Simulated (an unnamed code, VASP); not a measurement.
LiNbO3 in VASP and in the unnamed code

```
Li Nb O
1.0
     2.57510    1.48673    4.57555
    -2.57510    1.48673    4.57555
     0.00000   -2.97347    4.57555
Li Nb O
2 2 6
Direct
  0.27731 0.27731 0.27731
  0.77731 0.77731 0.77731
  0.99577 0.99577 0.99577
  0.49577 0.49577 0.49577
  0.10173 0.36008 0.71441
  0.71441 0.10173 0.36008
  0.36008 0.71441 0.10173
  0.21441 0.86008 0.60173
  0.86008 0.60173 0.21441
  0.60173 0.21441 0.86008
```

Change from the starting cell: z stretched by -1 %, ions relaxed.

Alike in both runs: functional PBE; k mesh 7 × 7 × 7; occupations fermi-dirac, width 0.02 eV; no spin polarisation.

The unnamed code relaxed the structure, and its values are those at the end. VASP's run is a single point on that final structure, the one shown.

|  | VASP | unnamed code |
| --- | --- | --- |
| version | VASP 6.6.1 | unnamed code |
| potentials or method | VASP PAW PBE potentials, release 64 (Li_sv, Nb_sv, O) | plane-wave PAW, scalar-relativistic |
| plane-wave cutoff (eV) | 520 | 420 |
| valence electrons in the cell | 68 | 68 |

|  | VASP | unnamed code | unnamed code less VASP |
| --- | --- | --- | --- |
| gap on the k mesh at the Fermi level (eV) | 3.58 | 3.59 | +0.014 |
| rms of the force components (eV/Å) | 0.016 | 0.009 | -0.0067 |

The unnamed code's warnings: stress scf threshold loose.

Noted on VASP's run: the cutoff is under 1.25 times that of the potentials, so the pressure is a little rough.

Run times:

- unnamed code: 17 s of wall time on 4 threads of an Intel Xeon Platinum 8259CL (Skylake/Cascade Lake), started by `dft run input.yaml --threads 4 --pin off --max-ram 8192MiB --backend cpu --events-out ev --progress --plain --runs-dir out`.

Each run was timed once on a host shared with other jobs, which can slow it. The unnamed code's time covers its whole relaxation, of 3 steps. The unnamed code was a development build. These times show the scale of the cost.
